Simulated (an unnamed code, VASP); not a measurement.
One calculation of Ba, two programs

```
CELL_PARAMETERS angstrom
0.00000 3.04503 3.04503
3.04503 0.00000 3.04503
3.04503 3.04503 0.00000
ATOMIC_POSITIONS crystal
Ba 0.00000 0.00000 0.00000
```

Alike in both runs: task single point; functional PBE; k mesh 14 × 14 × 14; occupations fermi-dirac, width 0.1 eV; no spin polarisation.

|  | VASP | unnamed code |
| --- | --- | --- |
| version | VASP 6.6.1 | unnamed code |
| potentials or method | VASP PAW PBE potentials, release 64 (Ba_sv) | plane waves (420 eV) with PAW, scalar-relativistic |
| plane-wave cutoff (eV) | 520 | 420 |
| valence electrons in the cell | 10 | 10 |

The unnamed code gave:

* pressure (GPa): 1.2

Q: Which values does VASP return?

A: Pressure (GPa): 1.3.

The functional is the same, so the differences come from potentials, cutoffs and numerics.

Spin-orbit coupling is off throughout.
